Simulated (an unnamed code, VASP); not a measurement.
## AlN: VASP beside the unnamed code

```xyz
4
Lattice="3.1067 0.0000 0.0000 -1.5533 2.6905 0.0000 0.0000 0.0000 4.9784" Properties=species:S:1:pos:R:3 pbc="T T T"
Al   -0.4500    1.7936   -0.2166
Al    1.5533    0.8968    2.4976
N     0.0000    1.7936    1.9083
N     1.5533    0.8968    4.3975
```

Alike in both runs: task single point; functional r2SCAN; k mesh 12 × 12 × 6; occupations gaussian, width 0.05 eV; no spin polarisation.

|  | VASP | unnamed code |
| --- | --- | --- |
| version | VASP 6.6.1 | unnamed code |
| potentials or method | VASP PAW PBE potentials, release 64 (Al, N) | scalar-relativistic, plane waves, PAW |
| plane-wave cutoff (eV) | 520 | 500 |
| valence electrons in the cell | 16 | 16 |

VASP gave:

| Item | Value |
| --- | --- |
| gap on the k mesh at the Fermi level (eV) | 4.03 |
| least direct gap on the mesh (eV) | 4.03 |
| pressure (GPa) | 23.4 |
| traceless stress, the component that is largest in VASP (GPa) | 40.38 |
| rms of the force components (eV/Å) | 7.139 |

Q: What did the unnamed code give for the same quantities?

A: gap on the k mesh at the Fermi level (eV): 4.01; least direct gap on the mesh (eV): 4.01; pressure (GPa): 23.5; traceless stress, the component that is largest in VASP (GPa): 39.87; rms of the force components (eV/Å): 7.062.

VASP's potentials were made for PBE, not for r2SCAN. Atom by atom the forces differ by 0.077 eV/Å (rms over components). The functional is the same, so the differences come from potentials, cutoffs and numerics.

How long it took:

|  | VASP | unnamed code |
| --- | --- | --- |
| wall time | not given | 23 s |
| run on | 1 core | 2 threads |
| processor | AMD EPYC 9R45 (Zen 5) | Arm Neoverse V2 |
| launch command | `mpirun -np 1 vasp_std > vasp.out` | `dft run input.yaml --threads 2 --pin off --max-ram 5120MiB --backend cpu --events-out ev --progress --plain --runs-dir out` |

Each time is that of a single run on a shared host, so it is rough. A time includes anything else that the run computed. The unnamed code was a development build.
